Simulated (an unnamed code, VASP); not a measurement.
**One calculation of Pd, two programs**

File INCAR:

```
PREC     = Accurate       # precision mode
ENCUT    = 500            # plane-wave cutoff, eV
EDIFF    = 1E-7           # SCF threshold, eV
ISMEAR   = -1             # smearing method
SIGMA    = 0.1            # smearing width, eV
LREAL    = F              # projectors in reciprocal space
LASPH    = T              # aspherical terms in the spheres
NELM     = 120            # most SCF steps
ALGO     = Normal         # electronic algorithm
ISIF     = 3              # what is computed and relaxed
LWAVE    = F              # write WAVECAR
LCHARG   = F              # write CHGCAR
GGA      = PE             # functional
IBRION   = 2              # ionic algorithm
NSW      = 60             # ionic steps
EDIFFG   = -0.005         # ionic threshold
GGA_COMPAT= F            
NELMIN   = 4
```

Contents of KPOINTS:

```
Automatic mesh
0
Gamma
  19 19 19
```

POSCAR

```
Pd
1.0
    0.0000000000      1.9734833199      1.9734833199
    1.9734833199      0.0000000000      1.9734833199
    1.9734833199      1.9734833199      0.0000000000
Pd
1
Direct
    0.0000000000      0.0000000000      0.0000000000
```

Input for the unnamed code:

```yaml
crystal:
  lattice:
    - [0.0, 1.9734833199, 1.9734833199]
    - [1.9734833199, 0.0, 1.9734833199]
    - [1.9734833199, 1.9734833199, 0.0]
  atoms:
    - { symbol: Pd, position: [0.0, 0.0, 0.0] }
kpoints:
  mp_grid: { grid: [19, 19, 19] }
scf:
  occupations: { method: fermi_dirac, width: 0.1 }
hamiltonian:
  xc: pbe
  pseudopotentials: { kind: paw }
output:
  forces: true
  stress: true
relax:
  f_tol: 0.005
  max_steps: 40
  cell: {}
```

Alike in both runs: task relaxation of cell and atoms; functional PBE; k mesh 19 × 19 × 19; occupations fermi-dirac, width 0.1 eV; no spin polarisation.

|  | VASP | unnamed code |
| --- | --- | --- |
| version | VASP 6.6.1 | unnamed code |
| potentials or method | VASP PAW PBE potentials, release 64 (Pd) | PAW with the unnamed code's default frozen-core files, scalar-relativistic |
| plane-wave cutoff (eV) | 500 | 420 |
| valence electrons in the cell | 10 | 18 |

|  | VASP | unnamed code | unnamed code less VASP |
| --- | --- | --- | --- |
| relaxed volume (Å³/atom) | 15.34 | 15.36 | +0.023 |
| relaxed length of the cell vector where the two differ most in proportion (Å) | 2.789 | 2.790 | +0.0014 |

VASP's potentials hold 10 valence electrons a cell and the unnamed code's 18, so a difference there can come from the potentials and not from the codes.

Run times:

|  | unnamed code | VASP |
| --- | --- | --- |
| wall time | 3.8 s | not given |
| run on | 1 thread | 1 core |
| processor | Intel Xeon 6975P-C (Granite Rapids) | Intel Xeon 8259CL |
| launch command | `dft run input.yaml --threads 1 --pin off --max-ram 3584MiB --backend cpu --events-out ev --progress --plain --runs-dir out` | `mpirun -np 1 vasp_std > vasp.out` |

Each run was timed once on a host shared with other jobs, which can slow it. The unnamed code's time covers its whole relaxation, of 4 steps. The unnamed code was a development build. These times show the scale of the cost.
